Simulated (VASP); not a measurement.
# LuH3 (Pm-3m) in VASP: further runs

LuH3 is run at these levels: PBE; tasks: single point, relaxation of cell and atoms.

All numbers are computed with VASP 6.6.1; they aren't measurements. Logs are shortened: lines on timing, memory, paths and dates and some standing lists are left out, and cuts for length are marked.

### 1 The cell of the first run

It takes space group Pm-3m (No. 221, cubic). Conventional cell: a = 2.844 Å, b = 2.844 Å, c = 2.844 Å, α = 90.00°, β = 90.00°, γ = 90.00°. Within 1.9 Å of Lu (site symmetry m-3m) lie 6 H at 1.42 Å. H (site symmetry 4/mmm) has 2 Lu at 1.42 Å within 1.9 Å.

The cell was generated, and may not be a known phase.

### 2 Single point, PBE

INCAR

```
  PREC = Accurate
  ENCUT = 600
  EDIFF = 1E-6
  ISMEAR = 0
  SIGMA = 0.1
  LREAL = False
  LASPH = True
  NELM = 120
  ALGO = Normal
  ISIF = 2
  LWAVE = False
  LCHARG = False
  GGA = PE
  NBANDS = 22
  GGA_COMPAT = False
```

KPOINTS

```
regular mesh
0
Gamma
  6 6 6
```

POSCAR

```
LuH3
1.0
    2.8437150100      0.0000000000      0.0000000000
    0.0000000000      2.8437150100      0.0000000000
    0.0000000000      0.0000000000      2.8437150100
Lu H
1 3
Direct
    0.0000000000      0.0000000000      0.0000000000
    0.5000000000      0.0000000000      0.0000000000
    0.0000000000      0.5000000000      0.0000000000
    0.0000000000      0.0000000000      0.5000000000
```

Potentials or basis: VASP PAW PBE potentials, release 64 (Lu, H).

Launch:

```bash
cat potpaw_PBE.64/Lu/POTCAR potpaw_PBE.64/H/POTCAR > POTCAR
mpirun -np 1 vasp_std > vasp.out
```

OUTCAR:

```text
PREC = Accurate
   ENCUT = 600
   EDIFF = 1E-6
   ISMEAR = 0
   LREAL = False
   LASPH = True
   NELM = 120
   ISIF = 2
   GGA = PE

 ion  position               nearest neighbor table
   1  0.000  0.000  0.000-   2 1.42   3 1.42   4 1.42   4 1.42   3 1.42   2 1.42
   2  0.500  0.000  0.000-   1 1.42   1 1.42
   3  0.000  0.500  0.000-   1 1.42   1 1.42
   4  0.000  0.000  0.500-   1 1.42   1 1.42

  LATTYP: Found a simple cubic cell.
 ALAT       =     2.8437150100

  Lattice vectors:

 A1 = (   2.8437150100,   0.0000000000,   0.0000000000)
 A2 = (   0.0000000000,   2.8437150100,   0.0000000000)
 A3 = (   0.0000000000,   0.0000000000,   2.8437150100)

Analysis of symmetry for initial positions (statically):
=====================================================================
 Subroutine PRICEL returns:
 Original cell was already a primitive cell.

 Routine SETGRP: Setting up the symmetry group for a
 simple cubic supercell.

 Subroutine GETGRP returns: Found 48 space group operations
 (whereof 48 operations were pure point group operations)
 out of a pool of 48 trial point group operations.

The static configuration has the point symmetry O_h .

Analysis of symmetry for dynamics (positions and initial velocities):
=====================================================================
 Subroutine PRICEL returns:
 Original cell was already a primitive cell.

 Routine SETGRP: Setting up the symmetry group for a
 simple cubic supercell.

 Subroutine GETGRP returns: Found 48 space group operations
 (whereof 48 operations were pure point group operations)
 out of a pool of 48 trial point group operations.

The dynamic configuration has the point symmetry O_h .

 Subroutine INISYM returns: Found 48 space group operations
 (whereof 48 operations are pure point group operations),
 and found     1 'primitive' translations

----------------------------------------------------------------------------------------

                                     Primitive cell

  volume of cell :      22.9963

  direct lattice vectors                    reciprocal lattice vectors
     2.843715010  0.000000000  0.000000000     0.351652678  0.000000000  0.000000000
     0.000000000  2.843715010  0.000000000     0.000000000  0.351652678  0.000000000
     0.000000000  0.000000000  2.843715010     0.000000000  0.000000000  0.351652678

  length of vectors
     2.843715010  2.843715010  2.843715010     0.351652678  0.351652678  0.351652678

  position of ions in fractional coordinates (direct lattice)
     0.000000000  0.000000000  0.000000000
     0.500000000  0.000000000  0.000000000
     0.000000000  0.500000000  0.000000000
     0.000000000  0.000000000  0.500000000

  ion indices of the primitive-cell ions
   primitive index   ion index
                 1           1
                 2           2
                 3           3
                 4           4

----------------------------------------------------------------------------------------

 KPOINTS: regular mesh

Automatic generation of k-mesh.
 Grid dimensions read from file:
 generate k-points for:    6    6    6

 Generating k-lattice:

  Cartesian coordinates                     Fractional coordinates (reciprocal lattice)
     0.058608780  0.000000000  0.000000000     0.166666667  0.000000000  0.000000000
     0.000000000  0.058608780  0.000000000     0.000000000  0.166666667  0.000000000
     0.000000000  0.000000000  0.058608780     0.000000000  0.000000000  0.166666667

  Length of vectors
     0.058608780  0.058608780  0.058608780

  Shift w.r.t. Gamma in fractional coordinates (k-lattice)
     0.000000000  0.000000000  0.000000000

 Subroutine IBZKPT returns following result:
 ===========================================

 Found     20 irreducible k-points:

 Following reciprocal coordinates:
            Coordinates               Weight
  0.000000  0.000000  0.000000      1.000000
  0.166667  0.000000  0.000000      6.000000
  0.333333  0.000000  0.000000      6.000000
  0.500000  0.000000  0.000000      3.000000
  0.166667  0.166667  0.000000     12.000000
  0.333333  0.166667  0.000000     24.000000
[... 12 lines left out ...]
  0.500000  0.500000  0.333333      6.000000
  0.500000  0.500000  0.500000      1.000000
   k-points           NKPTS =     20   k-points in BZ     NKDIM =     20   number of bands    NBANDS=     22
   number of dos      NEDOS =    301   number of ions     NIONS =      4
   total plane-waves  NPLWV =  13824
   dimension x,y,z NGX =    24 NGY =   24 NGZ =   24
   dimension x,y,z NGXF=    48 NGYF=   48 NGZF=   48
   ions per type =               1   3
   NGX,Y,Z   is equivalent  to a cutoff of  14.03, 14.03, 14.03 a.u.
   NGXF,Y,Z  is equivalent  to a cutoff of  28.06, 28.06, 28.06 a.u.
 SYSTEM =  unknown system
   PREC   = accura    normal or accurate (medium, high low for compatibility)
   ISTART =      0    job   : 0-new  1-cont  2-samecut
   ICHARG =      2    charge: 1-file 2-atom 10-const
   ISPIN  =      1    spin polarized calculation?
   LNONCOLLINEAR =      F non collinear calculations
   LSORBIT =      F    spin-orbit coupling
   LASPH  =      T    aspherical Exc in radial PAW
   ENCUT  =  600.0 eV  44.10 Ry    6.64 a.u.   5.68  5.68  5.68*2*pi/ulx,y,z
   NELM   =    120;   NELMIN=  2; NELMDL= -5     # of ELM steps
   EDIFF  = 0.1E-05   stopping-criterion for ELM
   LREAL  =      F    real-space projection
   EDIFFG = 0.1E-04   stopping-criterion for IOM
   NSW    =      0    number of steps for IOM
   IBRION =     -1    ionic relax: 0-MD 1-quasi-New 2-CG
   NFREE  =      0    steps in history (QN), initial steepest desc. (CG)
   ISIF   =      2    stress and relaxation
   ISYM   =      2    0-nonsym 1-usesym 2-fastsym
   POTIM  = 0.5000    time-step for ionic-motion
   TEBEG  =    0.0;   TEEND  =   0.0 temperature during run
   PSTRESS=    0.0 pullay stress
   NELECT =      28.0000    total number of electrons
   NUPDOWN=      -1.0000    fix difference up-down
   EMIN   =  10.00;   EMAX   =-10.00  energy-range for DOS
   EFERMI =   0.00;   METHOD = LEGACY
   ISMEAR =     0;   SIGMA  =   0.10  broadening in eV -4-tet -1-fermi 0-gaus
   EFERMI_NEDOS =   21; number of points for ismear=-14 and -15
   IALGO  =     38    algorithm
   IMIX   =      4    mixing-type and parameters
     AMIX     =   0.40;   BMIX     =  1.00
     AMIX_MAG =   1.60;   BMIX_MAG =  1.00
  volume/ion in A,a.u.               =       5.75        38.80
  Fermi-wavevector in a.u.,A,eV,Ry     =   1.748134  3.303495 41.579040  3.055973
  Thomas-Fermi vector in A             =   2.819300
   LORBIT       =      0    0 simple, 1 ext, 2 COOP (PROOUT), +10 PAW based schemes
   GGA     = PE    functional components
   LHFCALC =     F    Hartree Fock is set to
   AEXX    =    0.0000 exact exchange contribution
   IVDW    =     0    specifies the selected vdW correction
   LEPSILON=     F    determine dielectric tensor
   LRPA    =     F    only Hartree local field effects (RPA)
 non-spin polarized calculation
 Gauss-broadening in eV      SIGMA  =   0.10
  energy-cutoff  :      600.00
  volume of cell :       23.00
 maximum number of plane-waves:       804
 NGX is ok and might be reduce to    24
   NGX = 11   NGY = 11   NGZ = 11

 number of electron      27.9999984 magnetization

 Free energy of the ion-electron system (eV)
  ---------------------------------------------------
  ext. energy  EPLUGINS =         0.00000000
  ---------------------------------------------------
  free energy    TOTEN  =        -0.67025398 eV

  energy without entropy =       -0.66754743  energy(sigma->0) =       -0.66890070

 E-fermi :   2.8455     XC(G=0): -12.7633

 val. band max:        2.7922880644   @ k =   0.5000   0.3333   0.3333
 cond. band min:       3.1770638301   @ k =   0.5000   0.5000   0.3333
 fundamental gap:      0.3847757657
 Fermi energy:         2.8455385560

 k-point     1 :       0.0000    0.0000    0.0000
  band No.  band energies     occupation
      1     -52.4446      2.00000
      2     -22.5596      2.00000
      3     -22.5596      2.00000
      4     -22.5596      2.00000
      5      -6.5977      2.00000
      6      -5.5255      2.00000
[... 14 lines left out ...]
     21      16.5707      0.00000
     22      23.2578      0.00000

 k-point     2 :       0.1667    0.0000    0.0000
  band No.  band energies     occupation
      1     -52.4005      2.00000
      2     -23.3381      2.00000
      3     -22.5200      2.00000
      4     -22.5200      2.00000
      5      -6.0774      2.00000
      6      -5.4106      2.00000
[... 14 lines left out ...]
     21      18.9115      0.00000
     22      19.4986      0.00000

 k-point     3 :       0.3333    0.0000    0.0000
  band No.  band energies     occupation
      1     -52.3113      2.00000
      2     -24.6354      2.00000
      3     -22.4398      2.00000
      4     -22.4398      2.00000
      5      -5.4412      2.00000
      6      -5.1667      2.00000
[... 14 lines left out ...]
     21      20.6638      0.00000
     22      20.6638      0.00000

 k-point     4 :       0.5000    0.0000    0.0000
  band No.  band energies     occupation
      1     -52.2661      2.00000
      2     -25.1960      2.00000
      3     -22.3992      2.00000
      4     -22.3992      2.00000
      5      -5.0988      2.00000
      6      -5.0364      2.00000
[... 14 lines left out ...]
     21      21.6315      0.00000
     22      21.6316      0.00000

 k-point     5 :       0.1667    0.1667    0.0000
  band No.  band energies     occupation
      1     -52.3567      2.00000
      2     -23.3112      2.00000
      3     -23.2719      2.00000
      4     -22.4810      2.00000
      5      -5.5976      2.00000
      6      -4.1090      2.00000
[... 317 lines left out ...]
 k-point    18 :       0.5000    0.3333    0.3333
  band No.  band energies     occupation
      1     -52.0048      2.00000
      2     -24.8530      2.00000
      3     -24.2676      2.00000
      4     -24.2450      2.00000
      5      -2.2901      2.00000
      6      -2.2320      2.00000
[... 14 lines left out ...]
     21      21.6113      0.00000
     22      22.2854      0.00000

 k-point    19 :       0.5000    0.5000    0.3333
  band No.  band energies     occupation
      1     -51.9607      2.00000
      2     -24.7964      2.00000
      3     -24.7964      2.00000
      4     -24.2040      2.00000
      5      -2.2407      2.00000
      6      -2.2007      2.00000
[... 14 lines left out ...]
     21      22.7976      0.00000
     22      22.7976      0.00000

 k-point    20 :       0.5000    0.5000    0.5000
  band No.  band energies     occupation
      1     -51.9168      2.00000
      2     -24.7412      2.00000
      3     -24.7412      2.00000
      4     -24.7412      2.00000
      5      -2.1803      2.00000
      6      -2.1803      2.00000
[... 14 lines left out ...]
     21      23.1594      0.00000
     22      25.6551      0.00000

------------------------ aborting loop because EDIFF is reached ----------------------------------------

  FORCE on cell =-STRESS in cart. coord.  units (eV):
  Direction    XX          YY          ZZ          XY          YZ          ZX
  --------------------------------------------------------------------------------------
  -------------------------------------------------------------------------------------
  Total       29.1951950     29.1951950     29.1951950      0.0000000      0.0000000     -0.0000000
  in kB     2034.0599660   2034.0599660   2034.0599660      0.0000000      0.0000000     -0.0000000
  external PRESSURE =    2034.0599660 kB  Pullay stress =       0.0000000 kB

 VOLUME and BASIS-vectors are now :
 -----------------------------------------------------------------------------
  energy-cutoff  :      600.00
  volume of cell :       23.00
      direct lattice vectors                 reciprocal lattice vectors
     2.843715010  0.000000000  0.000000000     0.351652678  0.000000000  0.000000000
     0.000000000  2.843715010  0.000000000     0.000000000  0.351652678  0.000000000
     0.000000000  0.000000000  2.843715010     0.000000000  0.000000000  0.351652678

 POSITION                                       TOTAL-FORCE (eV/Angst)
 -----------------------------------------------------------------------------------
      0.00000      0.00000      0.00000         0.000000      0.000000      0.000000
      1.42186      0.00000      0.00000         0.000000      0.000000      0.000000
      0.00000      1.42186      0.00000         0.000000      0.000000      0.000000
      0.00000      0.00000      1.42186         0.000000      0.000000      0.000000
 -----------------------------------------------------------------------------------
    total drift:                                0.000000     -0.000000     -0.000000

  FREE ENERGIE OF THE ION-ELECTRON SYSTEM (eV)
  ---------------------------------------------------
  free  energy   TOTEN  =        -0.6702539778 eV

  energy  without entropy=       -0.6675474292  energy(sigma->0) =       -0.66890070
```

Wall time 16 s (1 thread of Intel Xeon 8481C, shared host); peak memory 0.15 GiB.

Results:

```yaml
Free_energy: -0.6703 eV
Pressure: 203.4 GPa
Band_gap_on_the_k_mesh: zero (bands 14 and 15 overlap by 2.91 eV)
```

Levels at points of the mesh, in eV from the Fermi level:
```
           k point  band 11  band 12  band 13  band 14  band 15  band 16  band 17  band 18
(0.00, 0.00, 0.00)    -4.57    -4.57    -4.57    -4.35     9.25     9.25     9.25    12.52
(0.50, 0.00, 0.00)    -4.41    -4.41    -4.38    -0.09     4.29     4.29     8.79     9.77
(0.50, 0.50, 0.00)    -4.43    -4.38    -2.93     2.85     2.85     5.24     5.24    10.30
(0.50, 0.50, 0.50)    -4.41    -1.20    -1.20    -1.20     4.64     4.64     4.64     7.44
```

Caveat: the k points lie up to 0.37 Å⁻¹ apart, too coarse for converged energies and pressures of a metal; spin-orbit coupling is left out, which moves the levels of the heavy elements.

### 3 Relaxation of cell and atoms, PBE

This run uses another cell than the first one, of 17.43 Å³/atom.

INCAR

```
PREC = Accurate
ENCUT = 600
EDIFF = 1E-7
ISMEAR = 0
SIGMA = 0.02
LREAL = F
LASPH = T
NELM = 120
ALGO = Normal
ISIF = 3
LWAVE = F
LCHARG = F
GGA = PE
IBRION = 2
NSW = 100
EDIFFG = -0.01
GGA_COMPAT = F
NELMIN = 4
```

KPOINTS is that of step 2.

POSCAR

```
LuH3
1.0
    4.1156657709      0.0000000000      0.0000000000
    0.0000000000      4.1156657709      0.0000000000
    0.0000000000      0.0000000000      4.1156657709
Lu H
1 3
Direct
    0.0000000000      0.0000000000      0.0000000000
    0.5000000000      0.0000000000      0.0000000000
    0.0000000000      0.5000000000      0.0000000000
    0.0000000000      0.0000000000      0.5000000000
```

Potentials or basis: VASP PAW PBE potentials, release 64 (Lu, H).

Launch:

```bash
cat potpaw_PBE.64/Lu/POTCAR potpaw_PBE.64/H/POTCAR > POTCAR
mpirun -np 1 vasp_std > vasp.out
```

Wall time 88 s (1 thread of Intel Xeon (Emerald Rapids), shared host); peak memory 0.23 GiB.

The run converged. Its results:

- Free energy: -15.4960 eV
- Relaxed volume: 17.60 Å³/atom
- Relaxed cell: a = 4.129 Å, b = 4.129 Å, c = 4.129 Å, α = 90.00°, β = 90.00°, γ = 90.00°
- Space group after relaxing (to 0.1 Å): Pm-3m (No. 221)
- Energy gained by relaxing: 0.2 meV/atom
- Ionic steps: 3
- Pressure after relaxing: 0.0 GPa
- Band gap on the k mesh: 2.69 eV (least direct gap 3.03 eV)

Step by step:
```tsv
step	energy change (eV)	largest force (eV/Å)	pressure (GPa)	volume (Å³)
1	0.0000	0.0000	0.34	69.71
2	-0.0006	0.0000	0.14	70.09
3	-0.0007	0.0000	-0.03	70.40
```

Final structure:
```
CELL_PARAMETERS angstrom
4.12921 0.00000 0.00000
0.00000 4.12921 0.00000
0.00000 0.00000 4.12921
ATOMIC_POSITIONS crystal
Lu 0.00000 0.00000 0.00000
H 0.50000 0.00000 0.00000
H 0.00000 0.50000 0.00000
H 0.00000 0.00000 0.50000
```

Levels at points of the mesh, in eV from the valence-band top:
```
           k point  band 10  band 11  band 12  band 13  band 14  band 15  band 16  band 17  band 18
(0.00, 0.00, 0.00)    -3.15    -3.15    -3.15    -1.73    -1.73     6.02     6.02     6.02     8.35
(0.50, 0.00, 0.00)    -3.16    -3.15    -3.15    -1.60    -0.78     4.84     4.84     5.67     6.12
(0.50, 0.50, 0.00)    -3.16    -3.15    -2.34    -0.34    -0.34     2.69     5.04     5.04     5.58
(0.50, 0.50, 0.50)    -3.16    -3.16     0.00     0.00     0.00     3.19     3.19     3.19     5.50
```

Caveat: spin-orbit coupling is left out, which moves the levels of the heavy elements. A k mesh can miss the band edges.

The gap in the log of VASP goes by the Fermi energy; the results here count the filled bands.